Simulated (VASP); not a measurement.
Wanted: the native input for a VASP 6.6.1 run.

| Property | Result |
| --- | --- |
| Task | single point |
| Functional | RPBE |
| Potentials or basis | VASP PAW PBE potentials, release 64 (Au, Ag) |
| Cutoff | 400 eV |
| k mesh | 12 × 12 × 1 |
| Occupations | gaussian, width 0.1 eV |
| Spin | no spin polarisation |
| Dipole correction | yes |
| Further INCAR settings | ALGO = Normal; EDIFF = 1e-06; NBANDS = 36; NELMDL = -8 |

The structure of AgAu4 lies in POSCAR:

```
AgAu4
1.0
    2.9684344362      0.0000000000      0.0000000000
   -1.4842172181      2.5707396313      0.0000000000
    0.0000000000      0.0000000000     26.2711497037
Au Ag
4 1
Direct
    0.6666666667      0.3333333333      0.3235488396
    0.3333333333      0.6666666667      0.4158065669
    0.0000000000      0.0000000000      0.5072606073
    0.6666666667      0.3333333333      0.6001898358
    0.6666666667      0.3333333333      0.7095253552
```

One way to write it, as run:

INCAR

```
SYSTEM = AgAu4
PREC = Accurate ; ENCUT = 400
EDIFF = 1E-6 ; ISMEAR = 0
SIGMA = 0.1 ; LREAL = .False.
LASPH = .True. ; NELM = 120
ALGO = Normal ; ISIF = 2
LWAVE = .False. ; LCHARG = .False.
LDIPOL = .True. ; IDIPOL = 3
DIPOL = 0.5 0.5 0.511 ; GGA = RP
NBANDS = 36 ; GGA_COMPAT = .False.
NELMDL = -8
```

KPOINTS

```
Automatic mesh
0
Gamma
  12 12 1
  0 0 0
```

Potentials or basis: VASP PAW PBE potentials, release 64 (Au, Ag).

Run with:

```bash
$ cat potpaw_PBE.64/Au/POTCAR potpaw_PBE.64/Ag/POTCAR > POTCAR
$ mpirun -np 1 vasp_std > vasp.out
```

Results of the run:

- Largest force: 0.120 eV/Å
- Band gap on the k mesh: zero (an odd number of electrons rules out a gap without spin polarisation)

Caveat: the PAW data sets were made with another functional, which shifts forces and pressure a little; spin-orbit coupling is left out, which moves the levels of the heavy elements.

It took 3.2 min on 1 thread of Intel Xeon 8481C, with other jobs on the host, peak memory 0.3 GiB.
